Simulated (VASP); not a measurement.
# PdPt2 (Fd-3m) in VASP: single point with PBE

Aim: the single point of PdPt2 with PBE.

Program: VASP 6.6.1. These are calculated values, not measurements. Logs are shortened: lines on timing, memory, paths and dates and some standing lists are left out, and cuts for length are marked.

### Step 1. The cell of the first run

The structure is cubic, space group Fd-3m (No. 227). Conventional cell: a = 6.972 Å, b = 6.972 Å, c = 6.972 Å, α = 90.00°, β = 90.00°, γ = 90.00°. Within 3.3 Å of Pt (site symmetry -3m) lie 6 Pt at 2.46 Å and 6 Pd at 2.89 Å. Pd (site symmetry -43m) has 12 Pt at 2.89 Å and 4 Pd at 3.02 Å within 3.8 Å.

### Step 2. Single point, PBE

Contents of INCAR:

```
ALGO = Normal ; EDIFF = 1E-6
ENCUT = 500 ; GGA = PE
GGA_COMPAT = F ; ISIF = 2
ISMEAR = -1 ; LASPH = T
LCHARG = F ; LREAL = F
LWAVE = F ; NBANDS = 39
NELM = 120 ; PREC = Accurate
SIGMA = 0.1
```

Contents of KPOINTS:

```
k-points
0
Gamma
  8 8 8
```

Contents of POSCAR:

```
PdPt2
1.0
    0.0000000000      3.4860330000      3.4860330000
    3.4860330000      0.0000000000      3.4860330000
    3.4860330000      3.4860330000      0.0000000000
Pt Pd
4 2
Direct
    0.6250000000      0.6250000000      0.6250000000
    0.1250000000      0.6250000000      0.6250000000
    0.6250000000      0.6250000000      0.1250000000
    0.6250000000      0.1250000000      0.6250000000
    0.0000000000      0.0000000000      0.0000000000
    0.2500000000      0.2500000000      0.2500000000
```

Potentials or basis: VASP PAW PBE potentials, release 64 (Pt, Pd).

Run with:

```sh
$ cat potpaw_PBE.64/Pt/POTCAR potpaw_PBE.64/Pd/POTCAR > POTCAR
$ mpirun -np 1 vasp_std > vasp.out
```

OUTCAR:

```text
EDIFF = 1E-6
   ENCUT = 500
   GGA = PE
   ISIF = 2
   ISMEAR = -1
   LASPH = T
   LREAL = F
   NELM = 120
   PREC = Accurate

 ion  position               nearest neighbor table
   1  0.625  0.625  0.625-   2 2.46   3 2.46   4 2.46   3 2.46   4 2.46   2 2.46   6 2.89   5 2.89
                             6 2.89   5 2.89   6 2.89   5 2.89
   2  0.125  0.625  0.625-   1 2.46   3 2.46   4 2.46   1 2.46   3 2.46   4 2.46   5 2.89   6 2.89
                             5 2.89   6 2.89   6 2.89   5 2.89
   3  0.625  0.625  0.125-   1 2.46   1 2.46   2 2.46   4 2.46   4 2.46   2 2.46   6 2.89   5 2.89
                             6 2.89   5 2.89   6 2.89   5 2.89
   4  0.625  0.125  0.625-   1 2.46   3 2.46   1 2.46   2 2.46   3 2.46   2 2.46   6 2.89   5 2.89
                             6 2.89   5 2.89   6 2.89   5 2.89
   5  0.000  0.000  0.000-   3 2.89   4 2.89   2 2.89   3 2.89   2 2.89   4 2.89   1 2.89   1 2.89
                             1 2.89   2 2.89   3 2.89   4 2.89   6 3.02   6 3.02   6 3.02   6 3.02
   6  0.250  0.250  0.250-   2 2.89   4 2.89   2 2.89   3 2.89   3 2.89   4 2.89   1 2.89   1 2.89
                             1 2.89   2 2.89   3 2.89   4 2.89   5 3.02   5 3.02   5 3.02   5 3.02

  LATTYP: Found a face centered cubic cell.
 ALAT       =     6.9720660000

  Lattice vectors:

 A1 = (   0.0000000000,   3.4860330000,   3.4860330000)
 A2 = (   3.4860330000,   0.0000000000,   3.4860330000)
 A3 = (   3.4860330000,   3.4860330000,   0.0000000000)

Analysis of symmetry for initial positions (statically):
=====================================================================
 Subroutine PRICEL returns:
 Original cell was already a primitive cell.

 Routine SETGRP: Setting up the symmetry group for a
 face centered cubic supercell.

 Subroutine GETGRP returns: Found 48 space group operations
 (whereof 24 operations were pure point group operations)
 out of a pool of 48 trial point group operations.

The static configuration has the point symmetry T_d .
 The point group associated with its full space group is O_h .

Analysis of symmetry for dynamics (positions and initial velocities):
=====================================================================
 Subroutine PRICEL returns:
 Original cell was already a primitive cell.

 Routine SETGRP: Setting up the symmetry group for a
 face centered cubic supercell.

 Subroutine GETGRP returns: Found 48 space group operations
 (whereof 24 operations were pure point group operations)
 out of a pool of 48 trial point group operations.

The dynamic configuration has the point symmetry T_d .
 The point group associated with its full space group is O_h .

 Subroutine INISYM returns: Found 48 space group operations
 (whereof 24 operations are pure point group operations),
 and found     1 'primitive' translations

----------------------------------------------------------------------------------------

                                     Primitive cell

  volume of cell :      84.7275

  direct lattice vectors                    reciprocal lattice vectors
     0.000000000  3.486033000  3.486033000    -0.143429509  0.143429509  0.143429509
     3.486033000  0.000000000  3.486033000     0.143429509 -0.143429509  0.143429509
     3.486033000  3.486033000  0.000000000     0.143429509  0.143429509 -0.143429509

  length of vectors
     4.929995147  4.929995147  4.929995147     0.248427196  0.248427196  0.248427196

  position of ions in fractional coordinates (direct lattice)
     0.625000000  0.625000000  0.625000000
     0.125000000  0.625000000  0.625000000
     0.625000000  0.625000000  0.125000000
     0.625000000  0.125000000  0.625000000
     0.000000000  0.000000000  0.000000000
     0.250000000  0.250000000  0.250000000

  ion indices of the primitive-cell ions
   primitive index   ion index
                 1           1
                 2           2
                 3           3
                 4           4
                 5           5
                 6           6

----------------------------------------------------------------------------------------

 KPOINTS: k-points

Automatic generation of k-mesh.
 Grid dimensions read from file:
 generate k-points for:    8    8    8

 Generating k-lattice:

  Cartesian coordinates                     Fractional coordinates (reciprocal lattice)
    -0.017928689  0.017928689  0.017928689     0.125000000  0.000000000  0.000000000
     0.017928689 -0.017928689  0.017928689     0.000000000  0.125000000  0.000000000
     0.017928689  0.017928689 -0.017928689     0.000000000  0.000000000  0.125000000

  Length of vectors
     0.031053400  0.031053400  0.031053400

  Shift w.r.t. Gamma in fractional coordinates (k-lattice)
     0.000000000  0.000000000  0.000000000

 Subroutine IBZKPT returns following result:
 ===========================================

 Found     29 irreducible k-points:

 Following reciprocal coordinates:
            Coordinates               Weight
  0.000000  0.000000  0.000000      1.000000
  0.125000  0.000000  0.000000      8.000000
  0.250000  0.000000  0.000000      8.000000
  0.375000  0.000000  0.000000      8.000000
  0.500000  0.000000  0.000000      4.000000
  0.125000  0.125000  0.000000      6.000000
[... 16 lines left out ...]
  0.500000  0.250000  0.125000     48.000000
 -0.375000  0.250000  0.125000     24.000000
 [... further k-points ...]
   k-points           NKPTS =     29   k-points in BZ     NKDIM =     29   number of bands    NBANDS=     39
   number of dos      NEDOS =    301   number of ions     NIONS =      6
   total plane-waves  NPLWV =  46656
   dimension x,y,z NGX =    36 NGY =   36 NGZ =   36
   dimension x,y,z NGXF=    72 NGYF=   72 NGZF=   72
   ions per type =               4   2
   NGX,Y,Z   is equivalent  to a cutoff of  12.14, 12.14, 12.14 a.u.
   NGXF,Y,Z  is equivalent  to a cutoff of  24.28, 24.28, 24.28 a.u.
 SYSTEM =  unknown system
   PREC   = accura    normal or accurate (medium, high low for compatibility)
   ISTART =      0    job   : 0-new  1-cont  2-samecut
   ICHARG =      2    charge: 1-file 2-atom 10-const
   ISPIN  =      1    spin polarized calculation?
   LNONCOLLINEAR =      F non collinear calculations
   LSORBIT =      F    spin-orbit coupling
   LASPH  =      T    aspherical Exc in radial PAW
   ENCUT  =  500.0 eV  36.75 Ry    6.06 a.u.   8.99  8.99  8.99*2*pi/ulx,y,z
   NELM   =    120;   NELMIN=  2; NELMDL= -5     # of ELM steps
   EDIFF  = 0.1E-05   stopping-criterion for ELM
   LREAL  =      F    real-space projection
   EDIFFG = 0.1E-04   stopping-criterion for IOM
   NSW    =      0    number of steps for IOM
   IBRION =     -1    ionic relax: 0-MD 1-quasi-New 2-CG
   NFREE  =      0    steps in history (QN), initial steepest desc. (CG)
   ISIF   =      2    stress and relaxation
   ISYM   =      2    0-nonsym 1-usesym 2-fastsym
   POTIM  = 0.5000    time-step for ionic-motion
   TEBEG  =    0.0;   TEEND  =   0.0 temperature during run
   PSTRESS=    0.0 pullay stress
   NELECT =      60.0000    total number of electrons
   NUPDOWN=      -1.0000    fix difference up-down
   EMIN   =  10.00;   EMAX   =-10.00  energy-range for DOS
   EFERMI =   0.00;   METHOD = LEGACY
   ISMEAR =    -1;   SIGMA  =   0.10  broadening in eV -4-tet -1-fermi 0-gaus
   EFERMI_NEDOS =   21; number of points for ismear=-14 and -15
   IALGO  =     38    algorithm
   IMIX   =      4    mixing-type and parameters
     AMIX     =   0.40;   BMIX     =  1.00
     AMIX_MAG =   1.60;   BMIX_MAG =  1.00
  volume/ion in A,a.u.               =      14.12        95.29
  Fermi-wavevector in a.u.,A,eV,Ry     =   1.459208  2.757503 28.970707  2.129287
  Thomas-Fermi vector in A             =   2.575802
   LORBIT       =      0    0 simple, 1 ext, 2 COOP (PROOUT), +10 PAW based schemes
   GGA     = PE    functional components
   LHFCALC =     F    Hartree Fock is set to
   AEXX    =    0.0000 exact exchange contribution
   IVDW    =     0    specifies the selected vdW correction
   LEPSILON=     F    determine dielectric tensor
   LRPA    =     F    only Hartree local field effects (RPA)
 non-spin polarized calculation
  energy-cutoff  :      500.00
  volume of cell :       84.73
 maximum number of plane-waves:      2180
   NGX = 17   NGY = 17   NGZ = 17

 number of electron      60.0000001 magnetization

 Free energy of the ion-electron system (eV)
  ---------------------------------------------------
  ext. energy  EPLUGINS =         0.00000000
  ---------------------------------------------------
  free energy    TOTEN  =       -31.74636734 eV

  energy without entropy =      -31.55696963  energy(sigma->0) =      -31.65166849

 E-fermi :  11.8522     XC(G=0): -13.6657

 val. band max:       11.8521793155   @ k =   0.5000   0.3750   0.0000
 cond. band min:      11.8910389592   @ k =   0.2500   0.2500   0.0000
 fundamental gap:      0.0388596437
 Fermi energy:        11.8521936662

 k-point     1 :       0.0000    0.0000    0.0000
  band No.  band energies     occupation
      1       0.6289      2.00000
      2       3.3665      2.00000
      3       3.9852      2.00000
      4       3.9852      2.00000
      5       3.9852      2.00000
      6       5.5981      2.00000
[... 31 lines left out ...]
     38      20.0516      0.00000
     39      20.0516      0.00000

 k-point     2 :       0.1250    0.0000    0.0000
  band No.  band energies     occupation
      1       0.8145      2.00000
      2       3.5227      2.00000
      3       4.0467      2.00000
      4       4.1059      2.00000
      5       4.1059      2.00000
      6       5.6757      2.00000
[... 31 lines left out ...]
     38      19.4170      0.00000
     39      19.4170      0.00000

 k-point     3 :       0.2500    0.0000    0.0000
  band No.  band energies     occupation
      1       1.3055      2.00000
      2       3.9603      2.00000
      3       4.2503      2.00000
      4       4.4103      2.00000
      5       4.4103      2.00000
      6       5.7516      2.00000
[... 832 lines left out ...]
 k-point    23 :       0.5000    0.2500    0.1250
  band No.  band energies     occupation
      1       2.3656      2.00000
      2       4.4914      2.00000
      3       4.8929      2.00000
      4       5.0678      2.00000
      5       5.1362      2.00000
      6       5.6837      2.00000
[... 31 lines left out ...]
     38      20.4246      0.00000
     39      21.4952      0.00000

 k-point    24 :      -0.3750    0.2500    0.1250
  band No.  band energies     occupation
      1       2.6571      2.00000
      2       4.7888      2.00000
      3       5.0643      2.00000
      4       5.3044      2.00000
      5       5.5182      2.00000
      6       5.5465      2.00000
[... 31 lines left out ...]
     38      21.0112      0.00000
     39      21.3204      0.00000

 [... further k-points ...]
[... 5 lines left out ...]
  --------------------------------------------------------------------------------------
  -------------------------------------------------------------------------------------
  Total       27.6345000     27.6345000     27.6345000      0.0000000      0.0000000      0.0000000
  in kB      522.5618692    522.5618692    522.5618692      0.0000000      0.0000000      0.0000000
  external PRESSURE =     522.5618692 kB  Pullay stress =       0.0000000 kB

 VOLUME and BASIS-vectors are now :
 -----------------------------------------------------------------------------
  energy-cutoff  :      500.00
  volume of cell :       84.73
      direct lattice vectors                 reciprocal lattice vectors
     0.000000000  3.486033000  3.486033000    -0.143429509  0.143429509  0.143429509
     3.486033000  0.000000000  3.486033000     0.143429509 -0.143429509  0.143429509
     3.486033000  3.486033000  0.000000000     0.143429509  0.143429509 -0.143429509

 POSITION                                       TOTAL-FORCE (eV/Angst)
 -----------------------------------------------------------------------------------
      4.35754      4.35754      4.35754        -0.000000      0.000000      0.000000
      4.35754      2.61452      2.61452        -0.000000      0.000000      0.000000
      2.61452      2.61452      4.35754        -0.000000      0.000000      0.000000
      2.61452      4.35754      2.61452        -0.000000      0.000000      0.000000
      0.00000      0.00000      0.00000        -0.000000      0.000000      0.000000
      1.74302      1.74302      1.74302         0.000000     -0.000000     -0.000000
 -----------------------------------------------------------------------------------
    total drift:                                0.000000      0.000000      0.000000

  FREE ENERGIE OF THE ION-ELECTRON SYSTEM (eV)
  ---------------------------------------------------
  free  energy   TOTEN  =       -31.7463673403 eV

  energy  without entropy=      -31.5569696339  energy(sigma->0) =      -31.65166849
```

It took 1.8 min on 1 thread of Intel Xeon 8481C, shared host; peak memory 0.25 GiB.

What came out:

```
Free energy            : -31.7464 eV
Pressure               : 52.3 GPa
Band gap on the k mesh : zero (bands 30 and 31 overlap by 2.28 eV)
```

Caveat: the cell stands under pressure; spin-orbit coupling is left out, which moves the levels of the heavy elements.

The gap in the log of VASP goes by the Fermi energy; the results here count the filled bands.